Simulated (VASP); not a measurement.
# Be18HC in VASP: further runs

Be18HC is run at these levels: PBEsol; tasks: single point.

Everything below comes from runs of VASP 6.6.1. Logs are shortened: lines on timing, memory, paths and dates and some standing lists are left out, and cuts for length are marked.

### Step 1. The cell of the first run

The cell holds a slab with vacuum, 20 atoms: a = 4.580 Å, b = 6.870 Å, c = 16.588 Å, α = 90.00°, β = 90.00°, γ = 60.00°.

### Step 2. Single point, PBEsol

Input file INCAR:

```
SYSTEM = Be18HC
  PREC = Accurate
  ENCUT = 520
  EDIFF = 1E-6
  ISMEAR = 0
  SIGMA = 0.05
  LREAL = Auto
  LASPH = .True.
  NELM = 60
  ALGO = Normal
  ISIF = 2
  LWAVE = .False.
  LCHARG = .False.
  GGA = PS
  NBANDS = 36
```

Input file KPOINTS:

```
Automatic mesh
0
Gamma
  5 4 1
  0 0 0
```

Input file POSCAR:

```
Be18HC
1.0
    4.5800000000      0.0000000000      0.0000000000
    3.4350000000      5.9495950000      0.0000000000
    0.0000000000      0.0000000000     16.5884300000
Be C H
18 1 1
Direct
    0.0000000000      0.0000000000      0.0602829804
    0.5000000000      0.0000000000      0.0602829804
    0.0000000420      0.3333332773      0.0602829804
    0.5000000420      0.3333332773      0.0602829804
   -0.0000000420      0.6666667227      0.0602829804
    0.4999999580      0.6666667227      0.0602829804
   -0.1552626994      0.2180891304      0.1687931890
    0.3292735663      0.2292655214      0.1700459296
   -0.1718013929      0.5505541133      0.1678974442
    0.3174438075      0.5560560005      0.1688194724
   -0.1467042813      0.8954191000      0.1679506138
    0.3560513247      0.8890541289      0.1768849132
    0.0712693006      0.0022351101      0.2914424692
    0.5316889733      0.0503224169      0.2803969996
    0.0031681444      0.3432215134      0.2798266020
    0.5020243394      0.3408347963      0.2803401527
   -0.0700622309      0.6896323195      0.2809818048
    0.4681063549      0.6359024438      0.2755450034
    0.4971944468      0.8417445221      0.3072260606
    0.9588741019      0.6159204114      0.3620407718
```

Potentials or basis: VASP PAW PBE potentials, release 64 (Be, C, H).

Command:

```
cat potpaw_PBE.64/Be/POTCAR potpaw_PBE.64/C/POTCAR potpaw_PBE.64/H/POTCAR > POTCAR
mpirun -np 1 vasp_std > vasp.out
```

OUTCAR:

```text
SYSTEM = Be18HC
   PREC = Accurate
   ENCUT = 520
   EDIFF = 1E-6
   ISMEAR = 0
   LREAL = Auto
   LASPH = .True.
   NELM = 60
   ISIF = 2
   GGA = PS

 ion  position               nearest neighbor table
   1  0.000  0.000  0.060-  11 2.15   7 2.22   3 2.29   5 2.29   4 2.29   6 2.29   2 2.29   2 2.29

   2  0.500  0.000  0.060-  11 2.27   8 2.28   4 2.29   6 2.29   5 2.29   3 2.29   1 2.29   1 2.29
                            12 2.29
   3  0.000  0.333  0.060-   9 2.20   7 2.22   8 2.24   1 2.29   2 2.29   4 2.29   4 2.29   6 2.29
                             5 2.29
   4  0.500  0.333  0.060-   8 2.24  10 2.24   7 2.26   2 2.29   1 2.29   3 2.29   3 2.29   5 2.29
                             6 2.29
   5  1.000  0.667  0.060-  10 2.20  11 2.25   9 2.25   1 2.29   2 2.29   6 2.29   6 2.29   4 2.29
                             3 2.29
   6  0.500  0.667  0.060-   9 2.21  10 2.27   2 2.29   1 2.29   5 2.29   5 2.29   3 2.29   4 2.29
                            12 2.35
   7  0.845  0.218  0.169-  11 2.20   1 2.22   3 2.22   9 2.25   8 2.26   4 2.26  16 2.30  15 2.30
                            12 2.31   8 2.32  10 2.37
   8  0.329  0.229  0.170-  14 2.14  10 2.22  15 2.23   4 2.24   3 2.24   9 2.25   7 2.26  16 2.27
                             2 2.28  12 2.28   7 2.32  11 2.35
   9  0.828  0.551  0.168-   3 2.20   6 2.21  15 2.23   7 2.25   5 2.25   8 2.25  12 2.25  17 2.26
                            10 2.26  18 2.30  10 2.32
  10  0.317  0.556  0.169-  18 2.07   5 2.20   8 2.22  11 2.24   4 2.24  16 2.25   9 2.26   6 2.27
                             9 2.32   7 2.37  12 2.38
  11  0.853  0.895  0.168-   1 2.15   7 2.20  10 2.24   5 2.25  17 2.27   2 2.27  14 2.28  12 2.29
                            12 2.30   8 2.35
  12  0.356  0.889  0.177-  13 2.21  18 2.25   9 2.25   8 2.28  11 2.29   2 2.29  11 2.30   7 2.31
                             6 2.35  10 2.38
  13  0.071  0.002  0.291-  19 1.71  15 2.21  12 2.21  18 2.27  14 2.30  14 2.33
  14  0.532  0.050  0.280-  19 1.58  16 1.93   8 2.14  17 2.22  15 2.24  11 2.28  13 2.30  13 2.33

  15  0.003  0.343  0.280-  13 2.21   9 2.23  17 2.23   8 2.23  14 2.24  18 2.26  16 2.28   7 2.30
                            16 2.30
  16  0.502  0.341  0.280-  14 1.93  18 1.96  10 2.25   8 2.27  15 2.28   7 2.30  15 2.30
  17  0.930  0.690  0.281-  20 1.42  19 1.77  14 2.22  15 2.23   9 2.26  11 2.27  18 2.30  18 2.32

  18  0.468  0.636  0.276-  19 1.58  16 1.96  10 2.07  12 2.25  15 2.26  13 2.27   9 2.30  17 2.30
                            17 2.32
  19  0.497  0.842  0.307-  18 1.58  14 1.58  13 1.71  17 1.77
  20  0.959  0.616  0.362-  17 1.42

  LATTYP: Found a simple monoclinic cell.
 ALAT       =     4.5800000000
 B/A-ratio  =     3.6219279476
 C/A-ratio  =     1.3228757576
 COS(beta)  =    -0.1889822219

  Lattice vectors:

 A1 = (   4.5800000000,   0.0000000000,   0.0000000000)
 A2 = (   0.0000000000,   0.0000000000, -16.5884300000)
 A3 = (  -1.1450000000,   5.9495950000,   0.0000000000)

Analysis of symmetry for initial positions (statically):
=====================================================================
 Subroutine PRICEL returns:
 Original cell was already a primitive cell.

 Routine SETGRP: Setting up the symmetry group for a
 simple monoclinic supercell.

 Subroutine GETGRP returns: Found  1 space group operations
 (whereof  1 operations were pure point group operations)
 out of a pool of  4 trial point group operations.

The static configuration has the point symmetry C_1 .

Analysis of symmetry for dynamics (positions and initial velocities):
=====================================================================
 Subroutine PRICEL returns:
 Original cell was already a primitive cell.

 Routine SETGRP: Setting up the symmetry group for a
 simple monoclinic supercell.

 Subroutine GETGRP returns: Found  1 space group operations
 (whereof  1 operations were pure point group operations)
 out of a pool of  4 trial point group operations.

The dynamic configuration has the point symmetry C_1 .

 Subroutine INISYM returns: Found  1 space group operations
 (whereof  1 operations are pure point group operations),
 and found     1 'primitive' translations

----------------------------------------------------------------------------------------

                                     Primitive cell

  volume of cell :     452.0205

[... 59 lines left out ...]
 generate k-points for:    5    4    1

 Generating k-lattice:

  Cartesian coordinates                     Fractional coordinates (reciprocal lattice)
     0.043668122 -0.025211800  0.000000000     0.200000000 -0.000000000  0.000000000
     0.000000000  0.042019667  0.000000000     0.000000000  0.250000000  0.000000000
     0.000000000  0.000000000  0.060282980     0.000000000  0.000000000  1.000000000

  Length of vectors
     0.050423603  0.042019667  0.060282980

  Shift w.r.t. Gamma in fractional coordinates (k-lattice)
[... 28 lines left out ...]
 SYSTEM =  Be18HC
   PREC   = accura    normal or accurate (medium, high low for compatibility)
   ISTART =      0    job   : 0-new  1-cont  2-samecut
   ICHARG =      2    charge: 1-file 2-atom 10-const
   ISPIN  =      1    spin polarized calculation?
   LNONCOLLINEAR =      F non collinear calculations
   LSORBIT =      F    spin-orbit coupling
   LASPH  =      T    aspherical Exc in radial PAW
   ENCUT  =  520.0 eV  38.22 Ry    6.18 a.u.   8.52 12.77 30.84*2*pi/ulx,y,z
   NELM   =     60;   NELMIN=  2; NELMDL= -5     # of ELM steps
   EDIFF  = 0.1E-05   stopping-criterion for ELM
   LREAL  =      T    real-space projection
   EDIFFG = 0.1E-04   stopping-criterion for IOM
   NSW    =      0    number of steps for IOM
   IBRION =     -1    ionic relax: 0-MD 1-quasi-New 2-CG
   NFREE  =      0    steps in history (QN), initial steepest desc. (CG)
   ISIF   =      2    stress and relaxation
   ISYM   =      2    0-nonsym 1-usesym 2-fastsym
   POTIM  = 0.5000    time-step for ionic-motion
   TEBEG  =    0.0;   TEEND  =   0.0 temperature during run
   PSTRESS=    0.0 pullay stress
   NELECT =      41.0000    total number of electrons
   NUPDOWN=      -1.0000    fix difference up-down
   EMIN   =  10.00;   EMAX   =-10.00  energy-range for DOS
   EFERMI =   0.00;   METHOD = LEGACY
   ISMEAR =     0;   SIGMA  =   0.05  broadening in eV -4-tet -1-fermi 0-gaus
   EFERMI_NEDOS =   21; number of points for ismear=-14 and -15
   IALGO  =     38    algorithm
   IMIX   =      4    mixing-type and parameters
     AMIX     =   0.40;   BMIX     =  1.00
     AMIX_MAG =   1.60;   BMIX_MAG =  1.00
  volume/ion in A,a.u.               =      22.60       152.52
  Fermi-wavevector in a.u.,A,eV,Ry     =   0.735558  1.390002  7.361365  0.541045
  Thomas-Fermi vector in A             =   1.828783
   LORBIT       =      0    0 simple, 1 ext, 2 COOP (PROOUT), +10 PAW based schemes
   GGA     = PS    functional components
   LHFCALC =     F    Hartree Fock is set to
   AEXX    =    0.0000 exact exchange contribution
   IVDW    =     0    specifies the selected vdW correction
   LEPSILON=     F    determine dielectric tensor
   LRPA    =     F    only Hartree local field effects (RPA)
 non-spin polarized calculation
 Gauss-broadening in eV      SIGMA  =   0.05
  energy-cutoff  :      520.00
  volume of cell :      452.02
 maximum number of plane-waves:     12198
 NGX is ok and might be reduce to    36

 number of electron      41.0000000 magnetization

 Free energy of the ion-electron system (eV)
  ---------------------------------------------------
  ext. energy  EPLUGINS =         0.00000000
  ---------------------------------------------------
  free energy    TOTEN  =       -75.64661808 eV

  energy without entropy =      -75.63649816  energy(sigma->0) =      -75.64155812

 E-fermi :  -1.0669     XC(G=0):  -4.7716

 val. band max:       -1.0776545327   @ k =   0.2000   0.0000   0.0000
 cond. band min:      -1.0544072698   @ k =   0.4000  -0.0000   0.0000
 fundamental gap:      0.0232472629
 Fermi energy:        -1.0669001550

 k-point     1 :       0.0000    0.0000    0.0000
  band No.  band energies     occupation
      1     -13.2162      2.00000
      2     -10.4866      2.00000
      3      -8.4642      2.00000
      4      -8.0732      2.00000
      5      -7.3667      2.00000
      6      -6.7709      2.00000
[... 374 lines left out ...]
     31       3.4120      0.00000
     32       3.6581      0.00000
 [bands above 32 left out]

------------------------ aborting loop because EDIFF is reached ----------------------------------------

  FORCE on cell =-STRESS in cart. coord.  units (eV):
  Direction    XX          YY          ZZ          XY          YZ          ZX
  --------------------------------------------------------------------------------------
  -------------------------------------------------------------------------------------
  Total       -9.8012649     -1.0933211     -0.5624246      8.5171716     -2.1156052     -0.1076219
  in kB      -34.7403783     -3.8752538     -1.9935022     30.1889364     -7.4987184     -0.3814637
  external PRESSURE =     -13.5363781 kB  Pullay stress =       0.0000000 kB

 VOLUME and BASIS-vectors are now :
 -----------------------------------------------------------------------------
  energy-cutoff  :      520.00
  volume of cell :      452.02
      direct lattice vectors                 reciprocal lattice vectors
     4.580000000  0.000000000  0.000000000     0.218340611 -0.126059001  0.000000000
     3.435000000  5.949595000  0.000000000     0.000000000  0.168078668  0.000000000
     0.000000000  0.000000000 16.588430000     0.000000000  0.000000000  0.060282980

 POSITION                                       TOTAL-FORCE (eV/Angst)
 -----------------------------------------------------------------------------------
      0.00000      0.00000      1.00000         0.328328     -0.119611     -0.014709
      2.29000      0.00000      1.00000        -0.101630     -0.002721      0.179044
      1.14500      1.98320      1.00000         0.216935      0.013013     -0.094753
      3.43500      1.98320      1.00000        -0.053203      0.077673      0.002317
      6.87000      3.96640      1.00000        -0.079241      0.005982     -0.077001
      4.58000      3.96640      1.00000        -0.106663      0.163648      0.037356
[... 12 lines left out ...]
      5.16854      5.00804      5.09640        -0.316179      0.270927     -0.318355
      6.50733      3.66448      6.00569         0.500277     -1.103032     -0.051563
 -----------------------------------------------------------------------------------
    total drift:                               -0.002504      0.001633     -0.003016

  FREE ENERGIE OF THE ION-ELECTRON SYSTEM (eV)
  ---------------------------------------------------
  free  energy   TOTEN  =       -75.6466180839 eV

  energy  without entropy=      -75.6364981606  energy(sigma->0) =      -75.64155812
```

Wall time 4.9 min (1 thread of Intel Xeon 6975P-C (Granite Rapids), shared host); peak memory 0.55 GiB.

What came out:

| Quantity | Value |
| --- | --- |
| Free energy | -75.6466 eV |
| Largest force | 1.212 eV/Å |
| Band gap on the k mesh | zero (an odd number of electrons rules out a gap without spin polarisation) |

Forces on the atoms (eV/Å):
```
Be   0.328 -0.120 -0.015
Be  -0.102 -0.003  0.179
Be   0.217  0.013 -0.095
Be  -0.053  0.078  0.002
Be  -0.079  0.006 -0.077
Be  -0.107  0.164  0.037
Be  -0.026  0.032 -0.010
Be  -0.003  0.065  0.005
Be   0.023  0.034  0.002
Be  -0.064 -0.014  0.019
Be  -0.016 -0.004  0.046
Be   0.015  0.025  0.050
Be  -0.193  0.090 -0.089
Be   0.039  0.174  0.017
Be   0.033  0.174  0.193
Be  -0.013  0.019  0.027
Be  -0.121  0.089  0.066
Be  -0.061  0.009  0.011
C   -0.316  0.271 -0.318
H    0.500 -1.103 -0.052
```

Caveat: there is no dipole correction, which matters where the two faces differ; the PAW data sets were made with another functional, which shifts forces and pressure a little.

### Step 3. Single point, PBEsol

Input file INCAR:

```
  PREC = Accurate
  ENCUT = 520
  EDIFF = 1E-6
  ISMEAR = 0
  SIGMA = 0.05
  LREAL = Auto
  LASPH = T
  NELM = 100
  ALGO = Normal
  ISIF = 2
  LWAVE = F
  LCHARG = T
  GGA = PS
  LELF = T
  LVHAR = T
  NBANDS = 36
```

Input file KPOINTS:

```
regular mesh
0
Gamma
  5 4 1
```

Input file POSCAR:

```
Be18HC
1.0
    4.5800000000      0.0000000000      0.0000000000
    3.4350000000      5.9495950000      0.0000000000
    0.0000000000      0.0000000000     16.5884300000
Be C H
18 1 1
Direct
    0.0000000000      0.0000000000      0.0602829804
    0.5000000000      0.0000000000      0.0602829804
    0.0000000420      0.3333332773      0.0602829804
    0.5000000420      0.3333332773      0.0602829804
    0.0000000840      0.6666665546      0.0602829804
    0.5000000840      0.6666665546      0.0602829804
   -0.1616230639      0.2208921784      0.1693829374
    0.3223366814      0.2346119358      0.1710414427
   -0.1729869202      0.5531208427      0.1675915683
    0.3144423012      0.5563491296      0.1689502864
   -0.1478157426      0.8952952260      0.1685232418
    0.3587503794      0.8904096833      0.1810987538
    0.0555146292      0.0076270738      0.2904939165
    0.5294318816      0.0567467197      0.2819164924
   -0.0043586852      0.3493489893      0.2819836476
    0.4802912312      0.3520725360      0.2845856419
   -0.0886341612      0.6979328845      0.2824523478
    0.4631196233      0.6392623363      0.2750734699
    0.4786814232      0.8526541723      0.3029363840
    1.0780562301      0.5527826684      0.3520303609
```

Potentials or basis: VASP PAW PBE potentials, release 64 (Be, C, H).

Command:

```
cat potpaw_PBE.64/Be/POTCAR potpaw_PBE.64/C/POTCAR potpaw_PBE.64/H/POTCAR > POTCAR
mpirun -np 1 vasp_std > vasp.out
```

Run time: 4.3 min. Hardware: 1 thread of Intel Xeon 6975P-C (Granite Rapids), shared host; peak memory 0.56 GiB.

It converged, with:

```
Free energy            : -76.4485 eV
Largest force          : 1.405 eV/Å
Band gap on the k mesh : zero (an odd number of electrons rules out a gap without spin polarisation)
```

Forces in eV/Å, atoms in the order of the input:
```
Be   0.399 -0.134 -0.048
Be  -0.152  0.036  0.275
Be   0.232  0.070 -0.142
Be  -0.110  0.156  0.050
Be  -0.087 -0.050 -0.143
Be  -0.122  0.240 -0.026
Be  -0.076  0.036  0.080
Be  -0.027  0.064  0.043
Be   0.015  0.062 -0.005
Be  -0.050  0.026 -0.002
Be  -0.011 -0.011  0.064
Be  -0.004  0.049 -0.066
Be  -0.106  0.013 -0.094
Be   0.103  0.228 -0.032
Be   0.045  0.187  0.212
Be  -0.137  0.164  0.171
Be  -0.133  0.102 -0.018
Be   0.093  0.145  0.064
C   -0.297 -0.120  0.061
H    0.424 -1.264 -0.442
```

Levels at points of the mesh, in eV from the Fermi level:
| k point | band 17 | band 18 | band 19 | band 20 | band 21 | band 22 | band 23 | band 24 | band 25 | band 26 |
| --- | --- | --- | --- | --- | --- | --- | --- | --- | --- | --- |
| (0.00, 0.00, 0.00) | -1.86 | -1.60 | -0.65 | -0.44 | -0.04 | 0.68 | 0.99 | 2.24 | 2.45 | 2.80 |
| (0.00, 0.50, 0.00) | -1.83 | -1.71 | -1.63 | -1.10 | -0.43 | 0.82 | 0.95 | 1.76 | 2.60 | 2.91 |

Caveat: there is no dipole correction, which matters where the two faces differ; the PAW data sets were made with another functional, which shifts forces and pressure a little.

### Step 4. Single point, PBEsol

Input file INCAR:

```
SYSTEM = Be18HC
PREC = Accurate
ENCUT = 520
EDIFF = 1E-6
ISMEAR = 0
SIGMA = 0.05
LREAL = Auto
LASPH = .True.
NELM = 80
ALGO = Normal
ISIF = 2
LWAVE = .False.
LCHARG = .False.
GGA = PS
NBANDS = 36
```

Input file KPOINTS:

```
regular mesh
0
Gamma
  5 4 1
  0 0 0
```

Input file POSCAR:

```
Be18HC
1.0
    4.5800000000      0.0000000000      0.0000000000
    3.4350000000      5.9495950000      0.0000000000
    0.0000000000      0.0000000000     16.5884300000
Be C H
18 1 1
Direct
    0.0000000000      0.0000000000      0.0602829804
    0.5000000000      0.0000000000      0.0602829804
    0.0000000420      0.3333332773      0.0602829804
    0.5000000420      0.3333332773      0.0602829804
    0.0000000840      0.6666665546      0.0602829804
    0.5000000840      0.6666665546      0.0602829804
   -0.1703369644      0.2225005231      0.1705438670
    0.3181258714      0.2349183432      0.1710609744
   -0.1720530567      0.5541278020      0.1668868000
    0.3167323411      0.5562287853      0.1680609316
   -0.1476531239      0.8915625349      0.1698389781
    0.3619505904      0.8876533613      0.1846589460
    0.0421419175      0.0059246050      0.2905565506
    0.5228894795      0.0537234887      0.2828957894
   -0.0106974247      0.3432058821      0.2783992216
    0.4723339397      0.3490345141      0.2825470524
   -0.1068595686      0.6990907784      0.2829387109
    0.4482563034      0.6381595722      0.2806339117
    0.4646806887      0.8545378299      0.3078656027
    1.1945403986      0.5093050872      0.3374328372
```

Command:

```
cat potpaw_PBE.64/Be/POTCAR potpaw_PBE.64/C/POTCAR potpaw_PBE.64/H/POTCAR > POTCAR
mpirun -np 1 vasp_std > vasp.out
```

It took 4.5 min on 1 thread of Intel Xeon 6975P-C (Granite Rapids), shared host; peak memory 0.55 GiB.

The run converged. Its results:

- Free energy: -76.8932 eV
- Largest force: 0.530 eV/Å
- Band gap on the k mesh: zero (an odd number of electrons rules out a gap without spin polarisation)

Forces on the atoms (eV/Å):
```
Be   0.325 -0.130 -0.014
Be  -0.141  0.003  0.364
Be   0.136  0.066 -0.109
Be  -0.131  0.142  0.013
Be   0.006 -0.059 -0.198
Be  -0.185  0.252 -0.042
Be  -0.010 -0.006  0.022
Be   0.009 -0.018 -0.012
Be  -0.019  0.008  0.021
Be  -0.007  0.029  0.005
Be   0.007 -0.009  0.001
Be  -0.025  0.021 -0.146
Be  -0.033 -0.023 -0.009
Be   0.055  0.156 -0.097
Be   0.046  0.051  0.030
Be   0.085 -0.109 -0.152
Be  -0.020 -0.020 -0.040
Be   0.172  0.152  0.108
C   -0.307 -0.357  0.244
H    0.038 -0.150  0.011
```

Levels at points of the mesh, in eV from the Fermi level:
```
           k point  band 18  band 19  band 20  band 21  band 22  band 23  band 24  band 25
(0.00, 0.00, 0.00)    -1.63    -0.69    -0.46    -0.13     0.67     1.31     2.19     2.48
(0.00, 0.50, 0.00)    -1.74    -1.61    -1.15    -0.42     0.77     1.24     1.82     2.58
```

Caveat: there is no dipole correction, which matters where the two faces differ; the PAW data sets were made with another functional, which shifts forces and pressure a little.

### Step 5. Overview

```csv
cell,gap on the mesh (eV),largest force (eV/Å)
"as given, atomic positions A",none,1.21
"as given, atomic positions B",none,1.40
"as given, atomic positions C",none,0.53
```

Alike in all rows: task single point; level PBEsol; potentials or basis VASP PAW PBE potentials, release 64 (Be, C, H); no spin polarisation; k mesh 5 × 4 × 1; cutoff (eV) 520; smearing gaussian 0.05 eV.

Caveats: there is no dipole correction, which matters where the two faces differ; the PAW data sets were made with another functional, which shifts forces and pressure a little.

Absolute energies hang on the potentials; compare differences alone.

The gap in the log of VASP goes by the Fermi energy; the results here count the filled bands.